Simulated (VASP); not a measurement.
Write the native input for VASP 6.6.1 that does the following.

| Property | Result |
| --- | --- |
| Task | single point |
| Functional | LDA |
| Potentials or basis | VASP PAW LDA potentials, release 64 (Ga_d, Ge_d) |
| Cutoff | 500 eV |
| k mesh | 6 × 6 × 6 |
| Occupations | methfessel-paxton, width 0.1 eV |
| Spin | no spin polarisation |
| Dipole correction | no |
| Further INCAR settings | ALGO = Normal; EDIFF = 1e-06; NBANDS = 36 |

The structure of GaGe3 lies in POSCAR:

```
GaGe3
1.0
    4.2784660000      0.0000000000      0.0000000000
    0.0000000000      4.2784660000      0.0000000000
    0.0000000000      0.0000000000      4.2784660000
Ga Ge
1 3
Direct
    0.0000000000      0.0000000000      0.0000000000
    0.0000000000      0.5000000000      0.5000000000
    0.5000000000      0.0000000000      0.5000000000
    0.5000000000      0.5000000000      0.0000000000
```

The input as run:

INCAR

```
ALGO = Normal ; EDIFF = 1E-6
ENCUT = 500 ; GGA = CA
GGA_COMPAT = F ; ISIF = 2
ISMEAR = 1 ; LASPH = T
LCHARG = F ; LREAL = F
LWAVE = F ; NBANDS = 36
NELM = 120 ; PREC = Accurate
SIGMA = 0.1
```

KPOINTS

```
k-points
0
Gamma
  6 6 6
```

Potentials or basis: VASP PAW LDA potentials, release 64 (Ga_d, Ge_d).

The run is started by

```bash
$ cat potpaw_LDA.64/Ga_d/POTCAR potpaw_LDA.64/Ge_d/POTCAR > POTCAR
$ mpirun -np 1 vasp_std > vasp.out
```

Results of the run:

* Pressure: -4.8 GPa
* Band gap on the k mesh: zero (an odd number of electrons rules out a gap without spin polarisation)

Caveat: the cell stands under tension; an odd number of electrons without spin polarisation forces a metal; a magnetic or distorted state may lie lower.

Wall time 31 s on 1 thread of Intel Xeon 8481C (shared host), peak memory 0.18 GiB.
